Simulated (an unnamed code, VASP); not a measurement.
## F: VASP beside the unnamed code

The input INCAR:

```
SYSTEM = F
  PREC = Accurate
  ENCUT = 520
  EDIFF = 1E-7
  ISMEAR = -1
  SIGMA = 0.1
  LREAL = .FALSE.
  LASPH = .TRUE.
  NELM = 80
  ALGO = Normal
  ISIF = 2
  LWAVE = .FALSE.
  LCHARG = .TRUE.
  GGA = CA
  LELF = .TRUE.
  LVHAR = .TRUE.
  NBANDS = 14
```

Contents of KPOINTS:

```
Automatic mesh
0
G
  14 14 14
  0 0 0
```

POSCAR

```
F
1.0
    0.0000000000      2.2514567126      2.2514567126
    2.2514567126      0.0000000000      2.2514567126
    2.2514567126      2.2514567126      0.0000000000
F
2
Direct
   -0.1250000000     -0.1250000000     -0.1250000000
    0.1250000000      0.1250000000      0.1250000000
```

Input for the unnamed code:

```yaml
crystal:
  lattice:
    - [0.0, 2.2514567126, 2.2514567126]
    - [2.2514567126, 0.0, 2.2514567126]
    - [2.2514567126, 2.2514567126, 0.0]
  atoms:
    - { symbol: F, position: [-0.125, -0.125, -0.125] }
    - { symbol: F, position: [0.125, 0.125, 0.125] }
kpoints:
  mp_grid: { grid: [14, 14, 14] }
scf:
  occupations: { method: fermi_dirac, width: 0.1 }
hamiltonian:
  xc: lda
  pseudopotentials: { kind: all_electron, lapw: { basis_error: 0.001 } }
output:
  forces: true
  stress: true
  eigenvalues: true
  populations: true
```

Change from the starting cell: volume scaled by 0.9, LAPW.

Alike in both runs: task single point; functional LDA; k mesh 14 × 14 × 14; occupations fermi-dirac, width 0.1 eV; no spin polarisation.

```csv
,VASP,unnamed code
version,VASP 6.6.1,unnamed code
potentials or method,"VASP PAW LDA potentials, release 64 (F), cutoff 520 eV","all-electron LAPW, scalar-relativistic"
```

|  | VASP | unnamed code | unnamed code less VASP |
| --- | --- | --- | --- |
| pressure (GPa) | 7.8 | 8.2 | +0.36 |

LDA's correlation is that of Perdew and Zunger in VASP and of Perdew and Wang (1992) in the unnamed code. The unnamed code ran all-electron here, and VASP with PAW potentials.

Time and hardware:

|  | VASP | unnamed code |
| --- | --- | --- |
| wall time | not given | 6.6 s |
| run on | 1 core | 1 thread |
| processor | AMD EPYC 9R45 (Zen 5) | Arm Neoverse V2 |
| launch command | `mpirun -np 1 vasp_std > vasp.out` | `dft run input.yaml --threads 1 --pin off --max-ram 2048MiB --backend cpu --events-out ev --progress --plain --runs-dir out` |

Each run was timed once on a shared host, so it is rough. A run may also have computed things that aren't shown. The unnamed code was a development build. These times show the scale of the cost.
